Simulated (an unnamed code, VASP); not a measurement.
# Two plane-wave programs on TiAl

```
CELL_PARAMETERS angstrom
2.88510 0.00000 0.00000
-1.44255 2.49857 0.00000
0.00000 0.00000 4.70936
ATOMIC_POSITIONS crystal
Ti 0.00000 0.00000 0.00000
Al 0.33333 0.66667 0.50000
```

Alike in both runs: task single point; functional LDA; k mesh 21 × 21 × 12; occupations gaussian, width 0.15 eV; no spin polarisation.

```csv
,VASP,unnamed code
version,VASP 6.6.1,unnamed code
potentials or method,"VASP PAW LDA potentials, release 64 (Ti_sv, Al)","scalar-relativistic, plane waves, PAW"
plane-wave cutoff (eV),520,520
valence electrons in the cell,15,15
```

VASP gave:

| Item | Value |
| --- | --- |
| gap on the k mesh at the Fermi level (eV) | none |
| pressure (GPa) | -8.0 |
| traceless stress, the component that is largest in VASP (GPa) | -0.92 |

Q: What did the unnamed code give for the same quantities?

A: gap on the k mesh at the Fermi level (eV): none; pressure (GPa): -7.8; traceless stress, the component that is largest in VASP (GPa): -1.02.

The unnamed code warns that its potentials were made for another functional, while VASP's fit it. LDA's correlation is that of Perdew and Zunger in VASP and of Perdew and Wang (1992) in the unnamed code. A gap of «none» marks a metal or a gap that the smearing closes.

Time and hardware:

- unnamed code: 15 s of wall time on 2 threads of an Arm Neoverse N1, started by `dft run input.yaml --threads 2 --pin off --max-ram 4096MiB --backend cpu --events-out ev --progress --plain --runs-dir out`.

Each run was timed once on a host shared with other jobs, which can slow it. A time includes anything else that the run computed. The unnamed code was a development build. These times show the scale of the cost.
